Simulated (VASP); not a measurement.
# AlN in VASP: further runs

Runs on AlN. Level: PBE+D3(BJ). Tasks: single point.

Program: VASP 6.6.1. These are calculated values, not measurements. Logs are shortened: lines on timing, memory, paths and dates and some standing lists are left out, and cuts for length are marked.

**1. The cell of the first run**

The cell holds a slab with vacuum, 4 atoms: a = 3.121 Å, b = 3.121 Å, c = 17.500 Å, α = 90.00°, β = 90.00°, γ = 120.00°.

**2. Single point, PBE+D3(BJ)**

Contents of INCAR:

```
SYSTEM = AlN
PREC = Accurate
ENCUT = 520
EDIFF = 1E-6
ISMEAR = 0
SIGMA = 0.05
LREAL = .False.
LASPH = .True.
NELM = 120
ALGO = Normal
ISIF = 2
LWAVE = .False.
LCHARG = .False.
LDIPOL = .True.
IDIPOL = 3
DIPOL = 0.5 0.5 0.357
GGA = PE
IVDW = 12
NBANDS = 16
GGA_COMPAT = .False.
NELMDL = -8
```

Contents of KPOINTS:

```
regular mesh
0
Gamma
  9 9 1
  0 0 0
```

Contents of POSCAR:

```
AlN
1.0
    3.1210849907      0.0000000000      0.0000000000
   -1.5605424954      2.7029388893      0.0000000000
    0.0000000000      0.0000000000     17.5000000000
Al N
2 2
Direct
    0.3333333333      0.6666666667      0.2571428571
    1.1111111111     -0.1111111111      0.4571428571
    0.6666666667      0.3333333333      0.2571428571
    0.7777777778      0.2222222222      0.4571428571
```

Potentials or basis: VASP PAW PBE potentials, release 64 (Al, N).

Command:

```sh
> cat potpaw_PBE.64/Al/POTCAR potpaw_PBE.64/N/POTCAR > POTCAR
> mpirun -np 1 vasp_std > vasp.out
```

OUTCAR:

```text
SYSTEM = AlN
   PREC = Accurate
   ENCUT = 520
   EDIFF = 1E-6
   ISMEAR = 0
   LREAL = .False.
   LASPH = .True.
   NELM = 120
   ISIF = 2
   GGA = PE
   IVDW = 12
   NELMDL = -8
 IVDW          = 12

 ion  position               nearest neighbor table
   1  0.333  0.667  0.257-   3 1.80   3 1.80   3 1.80
   2  0.111  0.889  0.457-   4 1.80   4 1.80   4 1.80
   3  0.667  0.333  0.257-   1 1.80   1 1.80   1 1.80
   4  0.778  0.222  0.457-   2 1.80   2 1.80   2 1.80

  LATTYP: Found a hexagonal cell.
 ALAT       =     3.1210849907
 C/A-ratio  =     5.6070244970

  Lattice vectors:

 A1 = (   3.1210849907,   0.0000000000,   0.0000000000)
 A2 = (  -1.5605424954,   2.7029388893,   0.0000000000)
 A3 = (   0.0000000000,   0.0000000000,  17.5000000000)

Analysis of symmetry for initial positions (statically):
=====================================================================
 Subroutine PRICEL returns:
 Original cell was already a primitive cell.

 Routine SETGRP: Setting up the symmetry group for a
 hexagonal supercell.

 Subroutine GETGRP returns: Found  4 space group operations
 (whereof  2 operations were pure point group operations)
 out of a pool of 24 trial point group operations.

The static configuration has the point symmetry C_1h.
 The point group associated with its full space group is C_2h.

Analysis of symmetry for dynamics (positions and initial velocities):
=====================================================================
 Subroutine PRICEL returns:
 Original cell was already a primitive cell.

 Routine SETGRP: Setting up the symmetry group for a
 hexagonal supercell.

 Subroutine GETGRP returns: Found  4 space group operations
 (whereof  2 operations were pure point group operations)
 out of a pool of 24 trial point group operations.

The dynamic configuration has the point symmetry C_1h.
 The point group associated with its full space group is C_2h.

 Subroutine INISYM returns: Found  4 space group operations
 (whereof  2 operations are pure point group operations),
 and found     1 'primitive' translations

----------------------------------------------------------------------------------------

                                     Primitive cell

  volume of cell :     147.6318

  direct lattice vectors                    reciprocal lattice vectors
     3.121084991  0.000000000  0.000000000     0.320401400  0.184983834  0.000000000
    -1.560542495  2.702938889  0.000000000     0.000000000  0.369967669  0.000000000
     0.000000000  0.000000000 17.500000000     0.000000000  0.000000000  0.057142857

  length of vectors
     3.121084991  3.121084991 17.500000000     0.369967669  0.369967669  0.057142857

  position of ions in fractional coordinates (direct lattice)
     0.333333333  0.666666667  0.257142857
     0.111111111  0.888888889  0.457142857
     0.666666667  0.333333333  0.257142857
     0.777777778  0.222222222  0.457142857

  ion indices of the primitive-cell ions
   primitive index   ion index
                 1           1
                 2           2
                 3           3
                 4           4

----------------------------------------------------------------------------------------

 KPOINTS: regular mesh

Automatic generation of k-mesh.
 Grid dimensions read from file:
 generate k-points for:    9    9    1

 Generating k-lattice:

  Cartesian coordinates                     Fractional coordinates (reciprocal lattice)
     0.035600156  0.020553759  0.000000000     0.111111111  0.000000000  0.000000000
     0.000000000  0.041107519  0.000000000     0.000000000  0.111111111  0.000000000
     0.000000000  0.000000000  0.057142857     0.000000000  0.000000000  1.000000000

  Length of vectors
     0.041107519  0.041107519  0.057142857

  Shift w.r.t. Gamma in fractional coordinates (k-lattice)
     0.000000000  0.000000000  0.000000000

 Subroutine IBZKPT returns following result:
 ===========================================

 Found     25 irreducible k-points:

 Following reciprocal coordinates:
            Coordinates               Weight
  0.000000  0.000000  0.000000      1.000000
  0.111111 -0.000000  0.000000      4.000000
 -0.111111  0.111111  0.000000      2.000000
  0.222222  0.000000  0.000000      4.000000
 -0.222222  0.222222  0.000000      2.000000
  0.333333  0.000000  0.000000      4.000000
[... 16 lines left out ...]
 -0.222222 -0.444444  0.000000      4.000000
  0.444444  0.333333  0.000000      4.000000
   k-points           NKPTS =     25   k-points in BZ     NKDIM =     25   number of bands    NBANDS=     16
   number of dos      NEDOS =    301   number of ions     NIONS =      4
   total plane-waves  NPLWV =  80640
   dimension x,y,z NGX =    24 NGY =   24 NGZ =  140
   dimension x,y,z NGXF=    48 NGYF=   48 NGZF=  280
   ions per type =               2   2
   NGX,Y,Z   is equivalent  to a cutoff of  12.78, 12.78, 13.30 a.u.
   NGXF,Y,Z  is equivalent  to a cutoff of  25.57, 25.57, 26.60 a.u.
 SYSTEM =  AlN
   PREC   = accura    normal or accurate (medium, high low for compatibility)
   ISTART =      0    job   : 0-new  1-cont  2-samecut
   ICHARG =      2    charge: 1-file 2-atom 10-const
   ISPIN  =      1    spin polarized calculation?
   LNONCOLLINEAR =      F non collinear calculations
   LSORBIT =      F    spin-orbit coupling
   LASPH  =      T    aspherical Exc in radial PAW
   ENCUT  =  520.0 eV  38.22 Ry    6.18 a.u.   5.80  5.80 32.54*2*pi/ulx,y,z
   NELM   =    120;   NELMIN=  2; NELMDL= -8     # of ELM steps
   EDIFF  = 0.1E-05   stopping-criterion for ELM
   LREAL  =      F    real-space projection
   EDIFFG = 0.1E-04   stopping-criterion for IOM
   NSW    =      0    number of steps for IOM
   IBRION =     -1    ionic relax: 0-MD 1-quasi-New 2-CG
   NFREE  =      0    steps in history (QN), initial steepest desc. (CG)
   ISIF   =      2    stress and relaxation
   ISYM   =      2    0-nonsym 1-usesym 2-fastsym
   POTIM  = 0.5000    time-step for ionic-motion
   TEBEG  =    0.0;   TEEND  =   0.0 temperature during run
   PSTRESS=    0.0 pullay stress
   NELECT =      16.0000    total number of electrons
   NUPDOWN=      -1.0000    fix difference up-down
   EMIN   =  10.00;   EMAX   =-10.00  energy-range for DOS
   EFERMI =   0.00;   METHOD = LEGACY
   ISMEAR =     0;   SIGMA  =   0.05  broadening in eV -4-tet -1-fermi 0-gaus
   EFERMI_NEDOS =   21; number of points for ismear=-14 and -15
   IALGO  =     38    algorithm
   IMIX   =      4    mixing-type and parameters
     AMIX     =   0.40;   BMIX     =  1.00
     AMIX_MAG =   1.60;   BMIX_MAG =  1.00
  volume/ion in A,a.u.               =      36.91       249.07
  Fermi-wavevector in a.u.,A,eV,Ry     =   0.780527  1.474983  8.288984  0.609223
  Thomas-Fermi vector in A             =   1.883857
   LORBIT       =      0    0 simple, 1 ext, 2 COOP (PROOUT), +10 PAW based schemes
   GGA     = PE    functional components
   LHFCALC =     F    Hartree Fock is set to
   AEXX    =    0.0000 exact exchange contribution
   IVDW    =    12    specifies the selected vdW correction
   LEPSILON=     F    determine dielectric tensor
   LRPA    =     F    only Hartree local field effects (RPA)
 non-spin polarized calculation
 Gauss-broadening in eV      SIGMA  =   0.05
  energy-cutoff  :      520.00
  volume of cell :      147.63
 maximum number of plane-waves:      4006
   NGX = 11   NGY = 11   NGZ = 65

 dipolmoment           0.000000      0.000000      0.000745 electrons x Angstroem

 number of electron      16.0000001 magnetization

 dipolmoment           0.000000      0.000000     -0.000001 electrons x Angstroem

 Free energy of the ion-electron system (eV)
  ---------------------------------------------------
  ext. energy  EPLUGINS =         0.00000000
  ---------------------------------------------------
  free energy    TOTEN  =       -27.70197622 eV

  energy without entropy =      -27.70197622  energy(sigma->0) =      -27.70197622

 E-fermi :  -1.6005     XC(G=0):  -4.2076

 val. band max:       -1.8539070330   @ k =   0.3333   0.3333   0.0000
 cond. band min:       0.4211328062   @ k =   0.0000   0.0000   0.0000
 fundamental gap:      2.2750398392
 Fermi energy:        -1.6004618606

 k-point     1 :       0.0000    0.0000    0.0000
  band No.  band energies     occupation
      1     -15.9067      2.00000
      2     -15.7505      2.00000
      3      -5.0653      2.00000
      4      -3.7473      2.00000
      5      -2.8601      2.00000
      6      -2.8384      2.00000
[... 8 lines left out ...]
     15       6.1998      0.00000
     16       8.1635      0.00000

 k-point     2 :       0.1111   -0.0000    0.0000
  band No.  band energies     occupation
      1     -15.7719      2.00000
      2     -15.6205      2.00000
      3      -4.8921      2.00000
      4      -3.6626      2.00000
      5      -3.5248      2.00000
      6      -3.3542      2.00000
[... 8 lines left out ...]
     15       6.3086      0.00000
     16       8.2477      0.00000

 k-point     3 :      -0.1111    0.1111    0.0000
  band No.  band energies     occupation
      1     -15.7721      2.00000
      2     -15.6206      2.00000
      3      -4.8921      2.00000
      4      -3.6715      2.00000
      5      -3.4952      2.00000
      6      -3.3601      2.00000
[... 8 lines left out ...]
     15       6.3148      0.00000
     16       8.2953      0.00000
[... 362 lines left out ...]
 k-point    23 :      -0.2222   -0.4444    0.0000
  band No.  band energies     occupation
      1     -14.3769      2.00000
      2     -14.2965      2.00000
      3      -6.5513      2.00000
      4      -6.3107      2.00000
      5      -4.9833      2.00000
      6      -4.8260      2.00000
[... 8 lines left out ...]
     15       7.9683      0.00000
     16       8.0869      0.00000

 k-point    24 :       0.4444    0.3333    0.0000
  band No.  band energies     occupation
      1     -14.3763      2.00000
      2     -14.2986      2.00000
      3      -6.5072      2.00000
      4      -6.3394      2.00000
      5      -4.9949      2.00000
      6      -4.8248      2.00000
[... 8 lines left out ...]
     15       7.8658      0.00000
     16       8.2795      0.00000

 [... further k-points ...]

------------------------ aborting loop because EDIFF is reached ----------------------------------------

 vacuum level on the upper side and lower side of the slab       (xc-potential included)        -0.110        -0.111

 Edisp (eV)   -0.54097

 E8    (eV) :    -0.2188

  FORCE on cell =-STRESS in cart. coord.  units (eV):
  Direction    XX          YY          ZZ          XY          YZ          ZX
  --------------------------------------------------------------------------------------
  -------------------------------------------------------------------------------------
  Total      -0.10359    -0.27141     0.16133    -0.14533    -0.08524     0.14763
  in kB      -1.12425    -2.94545     1.75088    -1.57721    -0.92504     1.60221
  external pressure =       -0.77 kB  Pullay stress =        0.00 kB

 VOLUME and BASIS-vectors are now :
 -----------------------------------------------------------------------------
  energy-cutoff  :      520.00
  volume of cell :      147.63
      direct lattice vectors                 reciprocal lattice vectors
     3.121084991  0.000000000  0.000000000     0.320401400  0.184983834  0.000000000
    -1.560542495  2.702938889  0.000000000     0.000000000  0.369967669  0.000000000
     0.000000000  0.000000000 17.500000000     0.000000000  0.000000000  0.057142857

 POSITION                                       TOTAL-FORCE (eV/Angst)
 -----------------------------------------------------------------------------------
     -0.00000      1.80196      4.50000         0.032372     -0.018690      0.050603
     -1.04036      2.40261      8.00000        -0.032372      0.018690     -0.050603
      1.56054      0.90098      4.50000        -0.074541      0.043036     -0.105296
      2.08072      0.60065      8.00000         0.074541     -0.043036      0.105296
 -----------------------------------------------------------------------------------
    total drift:                               -0.000002      0.000001     -0.000009

  FREE ENERGIE OF THE ION-ELECTRON SYSTEM (eV)
  ---------------------------------------------------
  free  energy   TOTEN  =       -28.2429458461 eV

  energy  without entropy=      -28.2429458461  energy(sigma->0) =      -28.24294585

 vacuum level on the upper side and lower side of the slab         3.159         3.160
```

Run time: 44 s. Hardware: 1 thread of Intel Xeon 6975P-C (Granite Rapids), shared host; peak memory 0.28 GiB.

Results:

- Free energy: -28.2429 eV
- Largest force: 0.136 eV/Å
- Band gap on the k mesh: 2.27 eV, indirect (least direct gap 3.24 eV)
- Dispersion energy per atom: -0.135 eV

Forces in eV/Å, atoms in the order of the input:
```
Al   0.032 -0.019  0.051
Al  -0.032  0.019 -0.051
N   -0.075  0.043 -0.105
N    0.075 -0.043  0.105
```

**3. Single point, PBE+D3(BJ)**

Contents of INCAR:

```
PREC = Accurate ; ENCUT = 520
EDIFF = 1E-6 ; ISMEAR = 0
SIGMA = 0.05 ; LREAL = False
LASPH = True ; NELM = 120
ALGO = Normal ; ISIF = 2
LWAVE = False ; LCHARG = True
LDIPOL = True ; IDIPOL = 3
DIPOL = 0.5 0.5 0.372 ; GGA = PE
IVDW = 12 ; LELF = True
LVHAR = True ; LVACPOTAV = True
NBANDS = 16 ; GGA_COMPAT = False
NELMDL = -8
```

Contents of KPOINTS:

```
Automatic mesh
0
Gamma
  9 9 1
```

Contents of POSCAR:

```
AlN
1.0
    3.1210849907      0.0000000000      0.0000000000
   -1.5605424954      2.7029388893      0.0000000000
    0.0000000000      0.0000000000     17.5000000000
Al N
2 2
Direct
    0.3333333333      0.6666666667      0.2571428571
    1.1111111111     -0.1111111111      0.4868571429
    0.6666666667      0.3333333333      0.2571428571
    0.7777777778      0.2222222222      0.4868571429
```

Potentials or basis: VASP PAW PBE potentials, release 64 (Al, N).

Command:

```sh
> cat potpaw_PBE.64/Al/POTCAR potpaw_PBE.64/N/POTCAR > POTCAR
> mpirun -np 1 vasp_std > vasp.out
```

Wall time 46 s (1 thread of Intel Xeon 6975P-C (Granite Rapids), shared host); peak memory 0.28 GiB.

The run converged. Its results:

| Quantity | Value |
| --- | --- |
| Free energy | -28.2313 eV |
| Largest force | 0.084 eV/Å |
| Band gap on the k mesh | 2.40 eV, indirect (least direct gap 3.23 eV) |
| Dispersion energy per atom | -0.123 eV |

Forces in eV/Å, atoms in the order of the input:
```
Al   0.010 -0.006  0.083
Al  -0.010  0.006 -0.083
N   -0.021  0.012 -0.020
N    0.021 -0.012  0.020
```

Levels at points of the mesh, in eV from the valence-band top:
```tsv
k point	band 4	band 5	band 6	band 7	band 8	band 9	band 10	band 11	band 12	band 13
(0.00, 0.00, 0.00)	-2.02	-0.84	-0.83	-0.83	-0.83	2.40	3.66	4.88	5.82	6.17
```

**4. Single point, PBE+D3(BJ)**

Contents of INCAR:

```
SYSTEM = AlN
  PREC = Accurate
  ENCUT = 520
  EDIFF = 1E-6
  ISMEAR = 0
  SIGMA = 0.05
  LREAL = .FALSE.
  LASPH = .TRUE.
  NELM = 120
  ALGO = Normal
  ISIF = 2
  LWAVE = .FALSE.
  LCHARG = .FALSE.
  LDIPOL = .TRUE.
  IDIPOL = 3
  DIPOL = 0.5 0.5 0.391
  GGA = PE
  IVDW = 12
  NBANDS = 16
  GGA_COMPAT = .FALSE.
  NELMDL = -8
```

Contents of KPOINTS:

```
Automatic mesh
0
G
  9 9 1
  0 0 0
```

Contents of POSCAR:

```
AlN
1.0
    3.1210849907      0.0000000000      0.0000000000
   -1.5605424954      2.7029388893      0.0000000000
    0.0000000000      0.0000000000     17.5000000000
Al N
2 2
Direct
    0.3333333333      0.6666666667      0.2571428571
    1.1111111111     -0.1111111111      0.5257142857
    0.6666666667      0.3333333333      0.2571428571
    0.7777777778      0.2222222222      0.5257142857
```

Command:

```sh
> cat potpaw_PBE.64/Al/POTCAR potpaw_PBE.64/N/POTCAR > POTCAR
> mpirun -np 1 vasp_std > vasp.out
```

It took 40 s on 1 thread of Intel Xeon 6975P-C (Granite Rapids), shared host; peak memory 0.28 GiB.

It converged, with:

```
Free energy                : -28.1867 eV
Largest force              : 0.054 eV/Å
Band gap on the k mesh     : 2.52 eV, indirect (least direct gap 3.27 eV)
Dispersion energy per atom : -0.111 eV
```

Forces in eV/Å, atoms in the order of the input:
```
Al   0.002 -0.001  0.054
Al  -0.002  0.001 -0.054
N   -0.004  0.002  0.004
N    0.004 -0.002 -0.004
```

Levels at points of the mesh, in eV from the valence-band top:
```
           k point  band 6  band 7  band 8  band 9  band 10  band 11
(0.00, 0.00, 0.00)   -0.75   -0.75   -0.75    2.52     3.49     4.88
```
